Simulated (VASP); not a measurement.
Set up this calculation in VASP 6.6.1, as the native input.

- Task: single point
- Functional: r2SCAN
- Dispersion: D3(BJ)
- Potentials or basis: VASP PAW PBE potentials, release 64 (Ga_d, N)
- Cutoff: 520 eV
- k mesh: 8 × 8 × 8
- Occupations: tetrahedron
- Spin: collinear spin, ferromagnetic start
- Starting moments: [0.5, 0.0] μB
- Dipole correction: no
- Further INCAR settings: ALGO = Normal; EDIFF = 1e-06; NBANDS = 20

Crystal: GaN.

```
Ga N
1.0
    -0.01596    2.12758    2.15704
     2.11445    0.00500    2.13609
     2.13102    2.12319   -0.01157
Ga N
1 1
Cartesian
  0.0000 0.0000 0.0000
  2.1148 2.1279 2.1408
```

One way to write it, as run:

POSCAR

```
GaN
1.0
   -0.0159550000      2.1275780000      2.1570370000
    2.1144500000      0.0049960000      2.1360860000
    2.1310180000      2.1231940000     -0.0115720000
Ga N
1 1
Direct
    0.0000000000      0.0000000000      0.0000000000
    0.5000000000      0.5000000000      0.5000000000
```

INCAR.step1

```
SYSTEM = GaN
PREC = Accurate
ENCUT = 520
ISMEAR = -5
SIGMA = 0.05
LREAL = .False.
LASPH = .True.
NELM = 150
ISPIN = 2
MAGMOM = 0.5 0
NBANDS = 20
GGA = PE
ALGO = Normal
EDIFF = 1E-4
LWAVE = .True.
LCHARG = .False.
```

INCAR.step2

```
SYSTEM = GaN
PREC = Accurate
ENCUT = 520
EDIFF = 1E-6
ISMEAR = -5
SIGMA = 0.05
LREAL = .False.
LASPH = .True.
NELM = 150
ALGO = Normal
ISIF = 2
LWAVE = .False.
LCHARG = .False.
ISPIN = 2
MAGMOM = 0.5 0
LORBIT = 11
METAGGA = R2SCAN
LMIXTAU = .True.
IVDW = 12
VDW_S6 = 1.0
VDW_S8 = 0.78981345
VDW_A1 = 0.49484001
VDW_A2 = 5.73083694
NBANDS = 20
ISTART = 1
```

KPOINTS

```
regular mesh
0
Gamma
  8 8 8
  0 0 0
```

Potentials or basis: VASP PAW PBE potentials, release 64 (Ga_d, N).

The run is started by

```console
$ cat potpaw_PBE.64/Ga_d/POTCAR potpaw_PBE.64/N/POTCAR > POTCAR
$ cp INCAR.step1 INCAR
$ mpirun -np 1 vasp_std > vasp.out
$ cp INCAR.step2 INCAR
$ mpirun -np 1 vasp_std > vasp.out
```

It gave:

```
Pressure                                              : -9.7 GPa
Band gap on the k mesh                                : 0.80 eV, indirect (least direct gap 2.78 eV)
Net moment                                            : 0.00 μB per cell
Valence electrons inside the program's atomic spheres : Ga 11.55; N 3.75
Dispersion energy per atom                            : -0.141 eV
```

Caveat: the PAW data sets were made with another functional, which shifts forces and pressure a little.

Run time: 3.2 min on 1 thread of Intel(R) Xeon(R) 6975P-C (Granite Rapids) (shared host), peak memory 0.3 GiB.
